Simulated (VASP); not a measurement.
ZnGeP2, 8 atoms in the cell. It takes space group I-42d (No. 122, tetragonal). Conventional cell: a = 5.372 Å, b = 5.372 Å, c = 10.588 Å, α = 90.00°, β = 90.00°, γ = 90.00°. Zn (site symmetry -4) has 4 P at 2.32 Å within 3.1 Å. Ge (site symmetry -4) has 4 P at 2.31 Å within 3.0 Å. Within 3.0 Å of P (site symmetry 2) lie 2 Ge at 2.31 Å and 2 Zn at 2.32 Å. 

| Item | Value |
| --- | --- |
| Program | VASP 6.6.1 |
| Task | single point |
| Functional | r2SCAN |
| Potentials or basis | VASP PAW PBE potentials, release 64 (Zn, Ge_d, P) |
| Cutoff | 550 eV |
| k mesh | 8 × 8 × 8 |
| Occupations | fermi-dirac, width 0.02 eV |
| Spin | no spin polarisation |
| Dipole correction | no |
| Further INCAR settings | ALGO = Normal; EDIFF = 1e-06; NBANDS = 46 |

Potentials or basis: VASP PAW PBE potentials, release 64 (Zn, Ge_d, P).

Launch:

```console
$ cat potpaw_PBE.64/Zn/POTCAR potpaw_PBE.64/Ge_d/POTCAR potpaw_PBE.64/P/POTCAR > POTCAR
$ cp INCAR.step1 INCAR
$ mpirun -np 1 vasp_std > vasp.out
$ cp INCAR.step2 INCAR
$ mpirun -np 1 vasp_std > vasp.out
```

Hardware: 1 thread of Oxide Virtual Turin-like Processor (shared host).

Question: Estimate the wall time of this run.

Answer: It took 57 min on 1 thread of Oxide Virtual Turin-like Processor, with other jobs on the host, peak memory 0.61 GiB. Counts: k points 59.
